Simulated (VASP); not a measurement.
Write the native input for VASP 6.6.1 that does the following.

```yaml
Task: single point
Functional: PBE
Potentials_or_basis: VASP PAW PBE potentials, release 64 (Co)
Cutoff: 520 eV
k_mesh: 9 × 9 × 9
Occupations: gaussian, width 0.1 eV
Spin: no spin polarisation
Dipole_correction: no
Further_INCAR_settings: ALGO = Normal; EDIFF = 1e-06; NBANDS = 16
```

The structure of Co lies in POSCAR:

```
Co
1.0
    1.2110041826      0.6991735908      4.2234932883
   -1.2110041826      0.6991735908      4.2234932883
    0.0000000000     -1.3983471817      4.2234932883
Co
2
Direct
    0.0888241552      0.0888241552      0.0888241552
    0.9111758448      0.9111758448      0.9111758448
```

These files were run (other wordings do the same):

INCAR

```
SYSTEM = Co
PREC     = Accurate       ! precision mode
ENCUT    = 520            ! plane-wave cutoff, eV
EDIFF    = 1E-6           ! SCF threshold, eV
ISMEAR   = 0              ! smearing method
SIGMA    = 0.1            ! smearing width, eV
LREAL    = .FALSE.        ! projectors in reciprocal space
LASPH    = .TRUE.         ! aspherical terms in the spheres
NELM     = 80             ! most SCF steps
ALGO     = Normal         ! electronic algorithm
ISIF     = 2              ! what is computed and relaxed
LWAVE    = .FALSE.        ! write WAVECAR
LCHARG   = .FALSE.        ! write CHGCAR
GGA      = PE             ! functional
NBANDS   = 16             ! bands
```

KPOINTS

```
regular mesh
0
G
  9 9 9
  0 0 0
```

Potentials or basis: VASP PAW PBE potentials, release 64 (Co).

Launch:

```console
$ cat potpaw_PBE.64/Co/POTCAR > POTCAR
$ mpirun -np 1 vasp_std > vasp.out
```

It gave:

| Property | Result |
| --- | --- |
| Pressure | -0.8 GPa |
| Largest force | 0.010 eV/Å |
| Band gap on the k mesh | zero (bands 9 and 10 overlap by 1.31 eV) |

Caveat: the run has no spin polarisation.

Wall time 2.5 min on 1 thread of Intel Xeon 8259CL (shared host), peak memory 0.18 GiB.
